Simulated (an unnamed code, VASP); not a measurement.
**Al2CdPb4: VASP beside the unnamed code**

Contents of INCAR:

```
PREC = Accurate ; ENCUT = 600
EDIFF = 1E-7 ; ISMEAR = 0
SIGMA = 0.2 ; LREAL = F
LASPH = T ; NELM = 100
ALGO = Normal ; ISIF = 3
LWAVE = F ; LCHARG = F
GGA = PE ; IBRION = 2
NSW = 36 ; EDIFFG = -0.08
```

The input KPOINTS:

```
regular mesh
0
Gamma
  5 5 1
```

POSCAR

```
Al2CdPb4
1.0
    3.6006897800      0.0000000000      0.0000000000
   -1.8003448900      3.1182888200      0.0000000000
    0.0000000000      0.0000000000     14.9193865000
Al Cd Pb
2 1 4
Direct
    0.0000000000      0.0000000000      0.2427400100
    0.0000000000      0.0000000000      0.7572599900
    0.0000000000      0.0000000000      0.5000000000
    0.6666666700      0.3333333300      0.3552720000
    0.3333333300      0.6666666700      0.6447280000
    0.3333333300      0.6666666700      0.8652080300
    0.6666666700      0.3333333300      0.1347919700
```

Input for the unnamed code:

```yaml
crystal:
  lattice:
    - [3.60068978, 0.0, 0.0]
    - [-1.80034489, 3.11828882, 0.0]
    - [0.0, 0.0, 14.9193865]
  atoms:
    - { symbol: Al, position: [0.0, 0.0, 0.24274001] }
    - { symbol: Al, position: [0.0, 0.0, 0.75725999] }
    - { symbol: Cd, position: [0.0, 0.0, 0.5] }
    - { symbol: Pb, position: [0.66666667, 0.33333333, 0.355272] }
    - { symbol: Pb, position: [0.33333333, 0.66666667, 0.644728] }
    - { symbol: Pb, position: [0.33333333, 0.66666667, 0.86520803] }
    - { symbol: Pb, position: [0.66666667, 0.33333333, 0.13479197] }
basis:
  ecutwfc: 420
kpoints:
  mp_grid: { grid: [5, 5, 1] }
hamiltonian:
  xc: pbe
scf:
  occupations: { method: gaussian, width: 0.2 }
  lower_state_search: "off"
output:
  forces: true
  stress: true
  eigenvalues: true
relax:
  adjacent_minimum: "off"
  f_tol: 0.08
  max_steps: 16
  cell: { stress_tol: 0.8 }
```

Change from the starting cell: species swapped into the Ta2AgS4 type (P-3m1, No. 164).

Alike in both runs: task relaxation of cell and atoms; functional PBE; k mesh 5 × 5 × 1; occupations gaussian, width 0.2 eV; no spin polarisation.

|  | VASP | unnamed code |
| --- | --- | --- |
| version | VASP 6.6.1 | unnamed code |
| potentials or method | VASP PAW PBE potentials, release 64 (Al, Cd, Pb_d), cutoff 600 eV | scalar-relativistic, plane waves, PAW |
| valence electrons in the cell | 74 | 82 |

```tsv
	VASP	unnamed code	unnamed code less VASP
gap on the k mesh at the Fermi level, each at its own relaxed structure (eV)	none	none	-
relaxed volume (Å³/atom)	28.61	28.51	-0.103
relaxed cell length with the largest relative difference (Å)	3.894	3.885	-0.0090
```

A gap of «none» marks a metal or a gap that the smearing closes. VASP's potentials hold 74 valence electrons a cell and the unnamed code's 82, so a difference there can come from the potentials and not from the codes.

The k mesh is coarse, so the values compare programs but aren't converged. Spin-orbit coupling is off throughout. Noted on VASP's run: the volume moved by over 15 %.

Cost of the runs:

|  | VASP | unnamed code |
| --- | --- | --- |
| wall time | not given | 27 s |
| run on | 1 core | 1 thread |
| processor | Intel Xeon Platinum 8488C (Sapphire Rapids) | Arm Neoverse V1 |
| launch command | `mpirun -np 1 vasp_std > vasp.out` | `dft run input.yaml --threads 1 --pin off --max-ram 2560MiB --backend cpu --events-out ev --progress --plain --runs-dir out` |

Each run was timed once on a host shared with other jobs, which can slow it. The unnamed code's time covers its whole relaxation, of 7 steps. The unnamed code was a development build.
